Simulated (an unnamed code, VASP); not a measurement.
# ZnSe: VASP beside the unnamed code

```
CELL_PARAMETERS angstrom
4.06540 0.00000 0.00000
-2.03270 3.52074 0.00000
0.00000 0.00000 18.01250
ATOMIC_POSITIONS crystal
Zn 0.33333 0.66667 0.26405
Zn 0.00000 0.44444 0.51423
Se 0.66667 0.33333 0.24983
Se 0.33333 0.11111 0.50000
```

Alike in both runs: task single point; functional PBE; dispersion D3(BJ); k mesh 9 × 9 × 1; occupations gaussian, width 0.05 eV; no spin polarisation.

|  | VASP | unnamed code |
| --- | --- | --- |
| version | VASP 6.6.1 | unnamed code |
| potentials or method | VASP PAW PBE potentials, release 64 (Zn, Se), cutoff 400 eV | scalar-relativistic, plane waves, PAW |
| valence electrons in the cell | 36 | 56 |

The unnamed code gave:

- gap on the k mesh at the Fermi level (eV): 1.34
- least direct gap on the mesh (eV): 1.34
- rms of the force components (eV/Å): 0.028

**Question.** What did VASP give for the same quantities?

**Answer.** gap on the k mesh at the Fermi level (eV): 1.34; least direct gap on the mesh (eV): 1.34; rms of the force components (eV/Å): 0.029.

VASP's potentials hold 36 valence electrons a cell and the unnamed code's 56, so a difference there can come from the potentials and not from the codes.

Time and hardware:

|  | VASP | unnamed code |
| --- | --- | --- |
| wall time | not given | 36 s |
| run on | 1 core | 1 thread |
| processor | Intel Xeon 8259CL | Arm Neoverse V2 |
| launch command | `mpirun -np 1 vasp_std > vasp.out` | `dft run input.yaml --threads 1 --pin off --max-ram 3072MiB --backend cpu --events-out ev --progress --plain --runs-dir out` |

Each run was timed once on a shared host, so it is rough. A run may also have computed things that aren't shown. The unnamed code was a development build.
